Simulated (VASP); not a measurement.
Here is a VASP 6.6.1 calculation.

The input INCAR:

```
PREC = Accurate
ENCUT = 520
EDIFF = 1E-7
ISMEAR = 0
SIGMA = 0.1
LREAL = False
LASPH = True
NELM = 60
ALGO = Fast
ISIF = 2
LWAVE = False
LCHARG = False
GGA = PS
NBANDS = 86
```

File KPOINTS:

```
Automatic mesh
0
Gamma
  6 6 8
```

POSCAR

```
CoSn2
1.0
    6.2216963399      0.0000000000      0.0000000000
    0.0000000000      6.2216963399      0.0000000000
    0.0000000000      0.0000000000      5.6134172649
Co Sn
4 8
Direct
    0.0000000000      0.0000000000      0.2500000000
    0.0000000000      0.0000000000      0.7500000000
    0.5000000000      0.5000000000      0.7500000000
    0.5000000000      0.5000000000      0.2500000000
    0.1677835133      0.6677835133      0.0000000000
    0.3322164867      0.1677835133      0.0000000000
    0.3322164867      0.8322164867      0.5000000000
    0.1677835133      0.3322164867      0.5000000000
    0.6677835133      0.1677835133      0.5000000000
    0.8322164867      0.6677835133      0.5000000000
    0.8322164867      0.3322164867      0.0000000000
    0.6677835133      0.8322164867      0.0000000000
```

Potentials or basis: VASP PAW PBE potentials, release 64 (Co, Sn_d).

Launch:

```console
$ cat potpaw_PBE.64/Co/POTCAR potpaw_PBE.64/Sn_d/POTCAR > POTCAR
$ mpirun -np 1 vasp_std > vasp.out
```

Predict the pressure.

-2.0 GPa.

Predict the band gap on the k mesh.

zero (bands 74 and 75 overlap by 1.43 eV).

Stress tensor (GPa, compression positive):
```
-0.08  0.00  0.00
 0.00 -0.08  0.00
 0.00  0.00 -5.93
```

Caveat: the cell differs from its parent crystal (uniaxial strain along c: +4.0 %, then relaxed in part); the stress differs along the axes, from -6 to -0 GPa; the PAW data sets were made with another functional, which shifts forces and pressure a little; spin-orbit coupling is left out, which moves the levels of the heavy elements; the run has no spin polarisation. Spin polarisation is off, so any magnetic state and its effect on volume and gap are missing.

Time and hardware: the PBEsol single point behind this (12 atoms in its input) took 43 min of wall time on one MPI rank of virtual AMD Turin. The host was shared, so the time is rough.
